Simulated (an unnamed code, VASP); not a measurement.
**Sn5Se4S6: VASP beside the unnamed code**

```
Sn Se S
1.0
    -0.00089    0.01079   -5.91189
     0.00014   -6.47028    0.01165
    -9.34230    3.23534   -0.00722
Sn Se S
5 4 6
Direct
  0.00127 0.80314 0.59988
  0.00292 0.40373 0.80299
  0.00194 0.60216 0.19721
  0.00545 0.19368 0.40018
  0.00474 0.99738 0.99973
  0.73065 0.46529 0.60093
  0.72827 0.06613 0.80012
  0.73150 0.26451 0.19969
  0.27641 0.53515 0.39975
  0.75669 0.86556 0.39755
  0.75491 0.66788 0.00198
  0.25067 0.13453 0.60201
  0.25093 0.33344 0.99795
  0.25311 0.93226 0.19820
  0.25053 0.73518 0.80183
```

Alike in both runs: task single point; functional PBE; dispersion D3(BJ); k mesh 6 × 6 × 4; occupations gaussian, width 0.02 eV; no spin polarisation.

```csv
,VASP,unnamed code
version,VASP 6.6.1,unnamed code
potentials or method,"VASP PAW PBE potentials, release 64 (Sn_d, Se, S)","scalar-relativistic, plane waves, PAW"
plane-wave cutoff (eV),520,420
valence electrons in the cell,130,170
```

The unnamed code gave:

```
gap on the k mesh at the Fermi level (eV) : 0.89
least direct gap on the mesh (eV)         : 1.21
pressure (GPa)                            : 0.0
rms of the force components (eV/Å)        : 0.000
```

Problem. Which values does VASP return?

Solution. gap on the k mesh at the Fermi level (eV): 0.89; least direct gap on the mesh (eV): 1.20; pressure (GPa): 0.0; rms of the force components (eV/Å): 0.008.

VASP's potentials hold 130 valence electrons a cell and the unnamed code's 170, so a difference there can come from the potentials and not from the codes.

Run times:

|  | VASP | unnamed code |
| --- | --- | --- |
| wall time | not given | 113 s |
| run on | 4 cores (one MPI rank each) | 4 threads |
| processor | Intel Xeon 6975P-C (Granite Rapids) | Intel Xeon at 2.7 GHz |
| launch command | `mpirun -np 4 vasp_std > vasp.out` | `dft run input.yaml --threads 4 --pin off --max-ram 10240MiB --backend cpu --events-out ev --progress --plain --runs-dir out` |

Each run was timed once on a shared host, so it is rough. A run may also have computed things that aren't shown. The unnamed code was a development build. These times show the scale of the cost.
